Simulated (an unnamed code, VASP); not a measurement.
# One calculation of AsPt4, two programs

```xyz
5
Lattice="-2.4148 2.4148 3.7878 2.4148 -2.4148 3.7878 2.4148 2.4148 -3.7878" Properties=species:S:1:pos:R:3 pbc="T T T"
As    0.0000    0.0000    0.0000
Pt    0.0000    0.0000    2.4187
Pt    0.0000    0.0000    5.1570
Pt    0.0000    2.4148    0.0000
Pt    2.4148    0.0000    0.0000
```

Change from the starting cell: species swapped into the SnF4 type (I4/mmm, No. 139).

Alike in both runs: functional PBE; k mesh 12 × 12 × 12; occupations gaussian, width 0.1 eV; no spin polarisation.

The unnamed code relaxed the structure, and its values are those at the end. VASP's run is a single point on that final structure, the one shown.

|  | VASP | unnamed code |
| --- | --- | --- |
| version | VASP 6.6.1 | unnamed code |
| potentials or method | VASP PAW PBE potentials, release 64 (As, Pt) | scalar-relativistic, plane waves, PAW |
| plane-wave cutoff (eV) | 520 | 420 |
| valence electrons in the cell | 45 | 87 |

|  | VASP | unnamed code | unnamed code less VASP |
| --- | --- | --- | --- |
| gap on the k mesh at the Fermi level (eV) | none | none | - |
| pressure (GPa) | 0.0 | 0.0 | -0.01 |
| rms of the force components (eV/Å) | 0.015 | 0.003 | -0.0117 |

A gap of «none» marks a metal or a gap that the smearing closes. With one functional, cell and mesh, what is left measures potentials, basis and numerics. VASP's potentials hold 45 valence electrons a cell and the unnamed code's 87, so a difference there can come from the potentials and not from the codes.

Spin-orbit coupling is off throughout.

Run times:

|  | unnamed code | VASP |
| --- | --- | --- |
| wall time | 167 s | not given |
| run on | 1 thread | 1 core |
| processor | Intel Xeon at 2.7 GHz | AMD EPYC 9R45 (Zen 5) |
| launch command | `dft run input.yaml --threads 1 --pin off --max-ram 2560MiB --backend cpu --events-out ev --progress --plain --runs-dir out` | `mpirun -np 1 vasp_std > vasp.out` |

Each run was timed once on a host shared with other jobs, which can slow it. The unnamed code's time covers its whole relaxation, of 3 steps. The unnamed code was a development build. These times show the scale of the cost.
